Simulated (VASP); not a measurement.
Here is a VASP 6.6.1 calculation.

POSCAR

```
MgI2
1.0
    4.3235015941      0.0000000000      0.0000000000
   -2.1617507971      3.7442622138      0.0000000000
    0.0000000000      0.0000000000      6.7062538803
Mg I
1 2
Direct
    0.0000000000      0.0000000000      0.0000000000
    0.3333333333      0.6666666667      0.2401065514
    0.6666666667      0.3333333333      0.7598934486
```

Contents of INCAR.step1:

```
PREC = Accurate
ENCUT = 520
EDIFF = 1E-5
ISMEAR = 0
SIGMA = 0.01
LREAL = False
LASPH = True
NELM = 80
ALGO = Normal
ISIF = 2
LWAVE = True
NBANDS = 15
GGA = PE
KPAR = 2
```

INCAR.step2

```
PREC = Accurate
ENCUT = 520
EDIFF = 1E-6
ISMEAR = 0
SIGMA = 0.01
LREAL = False
LASPH = True
NELM = 80
ALGO = Normal
ISIF = 2
LWAVE = False
LCHARG = True
GGA = PE
LHFCALC = True
HFSCREEN = 0.2079
PRECFOCK = Normal
LVHAR = True
NBANDS = 15
ISTART = 1
KPAR = 2
```

The input KPOINTS:

```
regular mesh
0
Gamma
  6 6 4
```

Potentials or basis: VASP PAW PBE potentials, release 64 (Mg, I).

Launch:

```sh
$ cat potpaw_PBE.64/Mg/POTCAR potpaw_PBE.64/I/POTCAR > POTCAR
$ cp INCAR.step1 INCAR
$ mpirun -np 2 vasp_std > vasp.out
$ cp INCAR.step2 INCAR
$ mpirun -np 2 vasp_std > vasp.out
```

Task: Predict the pressure.

Result: -1.0 GPa.

Task: Predict the band gap on the k mesh.

Result: 4.05 eV.

Task: Predict the largest force.

Result: 0.128 eV/Å.

Stress tensor (GPa, compression positive):
```
-1.76  0.00  0.00
 0.00 -1.76  0.00
 0.00  0.00  0.39
```

Caveat: the cell differs from its parent crystal (epitaxial xy strain +4.0%); the PAW data sets were made with another functional, which shifts forces and pressure a little; spin-orbit coupling is left out, which moves the levels of the heavy elements; this functional lacks dispersion, which binds layers or chains, so the pressure and a relaxed spacing across them are unreliable. A k mesh can miss the band edges.

The HSE06 single point behind this (3 atoms in its input) took 28 min on 2 MPI ranks of AMD EPYC 9R45 (Zen 5). The host was shared with other jobs, which can slow a run.
